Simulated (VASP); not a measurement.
# Ce (Fm-3m) in VASP: notebook, part 2 of 2

VASP 6.6.1.

## (5) Single point, LDA, collinear spin, ferromagnetic start

Contents of INCAR:

```
SYSTEM = Ce
ALGO = Normal
EDIFF = 1E-6
ENCUT = 500
GGA_COMPAT = .FALSE.
ISIF = 2
ISMEAR = -1
ISPIN = 2
LASPH = .TRUE.
LCHARG = .FALSE.
LMAXMIX = 6
LORBIT = 11
LREAL = .FALSE.
LWAVE = .FALSE.
MAGMOM = 1
NBANDS = 16
NELM = 200
PREC = Accurate
SIGMA = 0.1
```

Contents of KPOINTS:

```
k-points
0
G
  12 12 12
  0 0 0
```

Contents of POSCAR:

```
Ce
1.0
    0.0000000000      2.2611878689      2.2611878689
    2.2611878689      0.0000000000      2.2611878689
    2.2611878689      2.2611878689      0.0000000000
Ce
1
Direct
    0.0000000000      0.0000000000      0.0000000000
```

Potentials or basis: VASP PAW LDA potentials, release 64 (Ce).

Started as:

```sh
$ cat potpaw_LDA.64/Ce/POTCAR > POTCAR
$ mpirun -np 1 vasp_std > vasp.out
```

OUTCAR:

```text
SYSTEM = Ce
   EDIFF = 1E-6
   ENCUT = 500
   ISIF = 2
   ISMEAR = -1
   ISPIN = 2
   LASPH = .TRUE.
   LORBIT = 11
   LREAL = .FALSE.
   NELM = 200
   PREC = Accurate

 ion  position               nearest neighbor table
   1  0.000  0.000  0.000-

  LATTYP: Found a face centered cubic cell.
 ALAT       =     4.5223757378

  Lattice vectors:

 A1 = (   0.0000000000,   2.2611878689,   2.2611878689)
 A2 = (   2.2611878689,   0.0000000000,   2.2611878689)
 A3 = (   2.2611878689,   2.2611878689,   0.0000000000)

Analysis of symmetry for initial positions (statically):
=====================================================================
 Subroutine PRICEL returns:
 Original cell was already a primitive cell.

 Routine SETGRP: Setting up the symmetry group for a
 face centered cubic supercell.

 Subroutine GETGRP returns: Found 48 space group operations
 (whereof 48 operations were pure point group operations)
 out of a pool of 48 trial point group operations.

The static configuration has the point symmetry O_h .

Analysis of symmetry for dynamics (positions and initial velocities):
=====================================================================
 Subroutine PRICEL returns:
 Original cell was already a primitive cell.

 Routine SETGRP: Setting up the symmetry group for a
 face centered cubic supercell.

 Subroutine GETGRP returns: Found 48 space group operations
 (whereof 48 operations were pure point group operations)
 out of a pool of 48 trial point group operations.

The dynamic configuration has the point symmetry O_h .

Analysis of structural, dynamic, and magnetic symmetry:
=====================================================================
 Subroutine PRICEL returns:
 Original cell was already a primitive cell.

 Routine SETGRP: Setting up the symmetry group for a
 face centered cubic supercell.

 Subroutine GETGRP returns: Found 48 space group operations
 (whereof 48 operations were pure point group operations)
 out of a pool of 48 trial point group operations.

The overall configuration has the point symmetry O_h .

[... 134 lines left out ...]

 number of electron      12.0000000 magnetization      -0.0000427

 Free energy of the ion-electron system (eV)
  ---------------------------------------------------
  ext. energy  EPLUGINS =         0.00000000
  ---------------------------------------------------
  free energy    TOTEN  =        -6.93870108 eV

  energy without entropy =       -6.85989442  energy(sigma->0) =       -6.89929775

 E-fermi :  10.7118     XC(G=0): -12.1680

 val. band max:       10.6961373427   @ k =   0.3333   0.1667   0.0833
 cond. band min:      10.7128245081   @ k =  -0.2500   0.5000   0.2500
 fundamental gap:      0.0166871655
 Fermi energy:        10.7117697886

 spin component 1

 k-point     1 :       0.0000    0.0000    0.0000
  band No.  band energies     occupation
      1     -24.0904      1.00000
      2      -4.5620      1.00000
      3      -4.5620      1.00000
      4      -4.5620      1.00000
      5       8.3249      1.00000
      6      10.3765      0.96618
[... 435 lines left out ...]
      5       9.3046      1.00000
      6      10.0881      0.99805
[... 8 lines left out ...]
     15      15.0773      0.00000
     16      18.9701      0.00000

 [... further k-points ...]

 spin component 2

 k-point     1 :       0.0000    0.0000    0.0000
  band No.  band energies     occupation
      1     -24.0904      1.00000
      2      -4.5621      1.00000
      3      -4.5621      1.00000
      4      -4.5621      1.00000
      5       8.3249      1.00000
      6      10.3765      0.96618
[... 435 lines left out ...]
      5       9.3046      1.00000
      6      10.0881      0.99805
[... 8 lines left out ...]
     15      15.0773      0.00000
     16      18.9701      0.00000

 [... further k-points ...]

------------------------ aborting loop because EDIFF is reached ----------------------------------------

  FORCE on cell =-STRESS in cart. coord.  units (eV):
  Direction    XX          YY          ZZ          XY          YZ          ZX
  --------------------------------------------------------------------------------------
  -------------------------------------------------------------------------------------
  Total       -0.0632844     -0.0632844     -0.0632844      0.0000000     -0.0000000      0.0000000
  in kB       -4.3849799     -4.3849799     -4.3849799      0.0000000     -0.0000000      0.0000000
  external PRESSURE =      -4.3849799 kB  Pullay stress =       0.0000000 kB

 VOLUME and BASIS-vectors are now :
 -----------------------------------------------------------------------------
  energy-cutoff  :      500.00
  volume of cell :       23.12
      direct lattice vectors                 reciprocal lattice vectors
     0.000000000  2.261187869  2.261187869    -0.221122715  0.221122715  0.221122715
     2.261187869  0.000000000  2.261187869     0.221122715 -0.221122715  0.221122715
     2.261187869  2.261187869  0.000000000     0.221122715  0.221122715 -0.221122715

 POSITION                                       TOTAL-FORCE (eV/Angst)
 -----------------------------------------------------------------------------------
      0.00000      0.00000      0.00000         0.000000      0.000000     -0.000000
 -----------------------------------------------------------------------------------
    total drift:                                0.000000     -0.000000     -0.000000

  FREE ENERGIE OF THE ION-ELECTRON SYSTEM (eV)
  ---------------------------------------------------
  free  energy   TOTEN  =        -6.9387010825 eV

  energy  without entropy=       -6.8598944235  energy(sigma->0) =       -6.89929775

 total charge

# of ion       s       p       d       f       tot
--------------------------------------------------
    1        2.085   5.534   1.403   1.130  10.152

 magnetization (x)

# of ion       s       p       d       f       tot
--------------------------------------------------
    1        0.000  -0.000   0.000   0.000   0.000
```

Run time: 35 s. Hardware: 1 thread of Intel Xeon (Emerald Rapids), shared host; peak memory 0.17 GiB.

Results:

- Free energy: -6.9387 eV
- Pressure: -0.4 GPa
- Band gap on the k mesh: zero (filled and empty bands overlap)
- Net moment: 0.00 μB per cell
- Valence electrons inside the program's atomic spheres: Ce 10.15

Levels at points of the mesh, in eV from the Fermi level:
Spin up:
| k point | band 3 | band 4 | band 5 | band 6 | band 7 | band 8 | band 9 | band 10 |
| --- | --- | --- | --- | --- | --- | --- | --- | --- |
| (0.00, 0.00, 0.00) | -15.27 | -15.27 | -2.39 | -0.34 | 0.43 | 0.43 | 0.43 | 1.37 |
| (0.50, 0.00, 0.00) | -15.79 | -15.79 | -2.25 | -0.24 | 0.51 | 0.51 | 0.96 | 1.19 |
| (0.50, 0.50, 0.00) | -16.74 | -16.74 | -3.43 | -2.78 | 0.57 | 0.74 | 0.74 | 0.88 |
Spin down:
| k point | band 4 | band 5 | band 6 | band 7 | band 8 | band 9 |
| --- | --- | --- | --- | --- | --- | --- |
| (0.00, 0.00, 0.00) | -15.27 | -2.39 | -0.34 | 0.43 | 0.43 | 0.43 |
| (0.50, 0.00, 0.00) | -15.79 | -2.25 | -0.24 | 0.51 | 0.51 | 0.96 |
| (0.50, 0.50, 0.00) | -16.74 | -3.43 | -2.78 | 0.57 | 0.74 | 0.74 |

Caveat: the magnetic or orbital state may not be the lowest; the moments typed at the start vanished in this run; spin-orbit coupling is left out, which moves the levels of the heavy elements; semilocal functionals describe open f shells poorly, which spoils levels, moments and volumes. The state reached can hang on the start; a lower one may exist.

## (6) Single point, LDA, collinear spin, ferromagnetic start

Contents of INCAR:

```
SYSTEM = Ce
PREC = Accurate
ENCUT = 500
EDIFF = 1E-6
ISMEAR = -1
SIGMA = 0.01
LREAL = .False.
LASPH = .True.
NELM = 200
ALGO = Normal
ISIF = 2
LWAVE = .False.
LCHARG = .False.
ISPIN = 2
MAGMOM = 1
LORBIT = 11
LMAXMIX = 6
GGA = CA
NBANDS = 16
GGA_COMPAT = .False.
```

Contents of KPOINTS:

```
regular mesh
0
Gamma
  12 12 12
  0 0 0
```

POSCAR is that of step 5.

Potentials or basis: VASP PAW LDA potentials, release 64 (Ce).

Started as:

```sh
$ cat potpaw_LDA.64/Ce/POTCAR > POTCAR
$ mpirun -np 1 vasp_std > vasp.out
```

It took 62 s on 1 thread of AMD EPYC (Zen 3), shared host; peak memory 0.14 GiB.

It converged, with:

```yaml
Free_energy: -6.9016 eV
Pressure: -0.6 GPa
Band_gap_on_the_k_mesh: zero (filled and empty bands overlap)
Net_moment: 0.00 μB per cell
Valence_electrons_inside_the_program's_atomic_spheres: Ce 10.15
```

Levels at points of the mesh, in eV from the Fermi level:
Spin up:
| k point | band 3 | band 4 | band 5 | band 6 | band 7 | band 8 | band 9 | band 10 |
| --- | --- | --- | --- | --- | --- | --- | --- | --- |
| (0.00, 0.00, 0.00) | -15.33 | -15.33 | -2.43 | -0.41 | 0.36 | 0.36 | 0.36 | 1.29 |
| (0.50, 0.00, 0.00) | -15.85 | -15.85 | -2.30 | -0.31 | 0.43 | 0.43 | 0.88 | 1.11 |
| (0.50, 0.50, 0.00) | -16.80 | -16.80 | -3.47 | -2.82 | 0.49 | 0.66 | 0.66 | 0.80 |
Spin down:
| k point | band 2 | band 3 | band 4 | band 5 | band 6 | band 7 | band 8 | band 9 | band 10 | band 11 |
| --- | --- | --- | --- | --- | --- | --- | --- | --- | --- | --- |
| (0.00, 0.00, 0.00) | -15.33 | -15.33 | -15.33 | -2.43 | -0.41 | 0.36 | 0.36 | 0.36 | 1.29 | 1.29 |
| (0.50, 0.00, 0.00) | -19.35 | -15.85 | -15.85 | -2.30 | -0.31 | 0.43 | 0.43 | 0.88 | 1.11 | 1.11 |
| (0.50, 0.50, 0.00) | -19.05 | -16.80 | -16.80 | -3.47 | -2.82 | 0.49 | 0.66 | 0.66 | 0.80 | 0.98 |

Caveat: the magnetic or orbital state may not be the lowest; the moments typed at the start vanished in this run; spin-orbit coupling is left out, which moves the levels of the heavy elements; semilocal functionals describe open f shells poorly, which spoils levels, moments and volumes. The state reached can hang on the start; a lower one may exist.

## (7) Single point, LDA, collinear spin, ferromagnetic start

INCAR: that of step 6 with these lines changed.

```diff
@@ -5,3 +5,3 @@
 ISMEAR = -1
-SIGMA = 0.01
+SIGMA = 0.05
 LREAL = .False.
@@ -12,3 +12,3 @@
 LWAVE = .False.
-LCHARG = .False.
+LCHARG = .True.
 ISPIN = 2
@@ -18,2 +18,4 @@
 GGA = CA
+LELF = .True.
+LVHAR = .True.
 NBANDS = 16
```

Contents of KPOINTS:

```
regular mesh
0
Gamma
  4 4 4
  0 0 0
```

POSCAR is that of step 6.

Started as:

```sh
$ cat potpaw_LDA.64/Ce/POTCAR > POTCAR
$ mpirun -np 1 vasp_std > vasp.out
```

Wall time 10 s (1 thread of Intel Xeon 8481C, shared host); peak memory 0.15 GiB.

Results (log left out):

- Free energy: -6.7355 eV
- Pressure: -2.6 GPa
- Band gap on the k mesh: zero (filled and empty bands overlap)
- Net moment: 0.00 μB per cell
- Valence electrons inside the program's atomic spheres: Ce 10.17

Levels at points of the mesh, in eV from the Fermi level:
Spin up:
```
           k point  band 2  band 3  band 4  band 5  band 6  band 7  band 8  band 9  band 10  band 11
(0.00, 0.00, 0.00)  -15.39  -15.39  -15.39   -2.57   -0.39    0.39    0.39    0.39     1.36     1.36
(0.50, 0.00, 0.00)  -19.44  -15.91  -15.91   -2.43   -0.31    0.48    0.48    0.94     1.13     1.13
(0.50, 0.50, 0.00)  -19.13  -16.87  -16.87   -3.63   -2.96    0.53    0.71    0.71     0.84     1.03
```
Spin down:
| k point | band 2 | band 3 | band 4 | band 5 | band 6 | band 7 | band 8 | band 9 | band 10 | band 11 |
| --- | --- | --- | --- | --- | --- | --- | --- | --- | --- | --- |
| (0.00, 0.00, 0.00) | -15.39 | -15.39 | -15.39 | -2.57 | -0.39 | 0.39 | 0.39 | 0.39 | 1.36 | 1.36 |
| (0.50, 0.00, 0.00) | -19.44 | -15.91 | -15.91 | -2.43 | -0.31 | 0.48 | 0.48 | 0.94 | 1.13 | 1.13 |
| (0.50, 0.50, 0.00) | -19.13 | -16.87 | -16.87 | -3.63 | -2.96 | 0.53 | 0.71 | 0.71 | 0.84 | 1.03 |

Caveat: the k points lie up to 0.60 Å⁻¹ apart; the magnetic or orbital state may not be the lowest; the moments typed at the start vanished in this run; spin-orbit coupling is left out, which moves the levels of the heavy elements; semilocal functionals describe open f shells poorly, which spoils levels, moments and volumes.

## (8) Summary

```tsv
k mesh	smearing	gap on the mesh (eV)	pressure (GPa)	moment (μB)
12 × 12 × 12	methfessel-paxton 0.6 eV	none	-2.0	0.00
12 × 12 × 12	fermi-dirac 1 eV	none	21.3	0.00
12 × 12 × 12	fermi-dirac 0.2 eV	none	1.1	0.00
12 × 12 × 12	fermi-dirac 0.1 eV	none	-0.4	0.00
12 × 12 × 12	fermi-dirac 0.01 eV	none	-0.6	0.00
4 × 4 × 4	fermi-dirac 0.05 eV	none	-2.6	0.00
```

Alike in all rows: task single point; level LDA; potentials or basis VASP PAW LDA potentials, release 64 (Ce); spin collinear, ferromagnetic start; cell as given; cutoff (eV) 500.

Caveats: some runs use coarse meshes; the magnetic or orbital state may not be the lowest; the moments typed at the start vanished in this run; spin-orbit coupling is left out, which moves the levels of the heavy elements; semilocal functionals describe open f shells poorly, which spoils levels, moments and volumes; so wide a smearing shifts energies and pressures (at least some runs); the cell stands under pressure (at least some runs).

Absolute energies hang on the potentials; compare differences alone.

The gap in the log of VASP goes by the Fermi energy; the results here count the filled bands.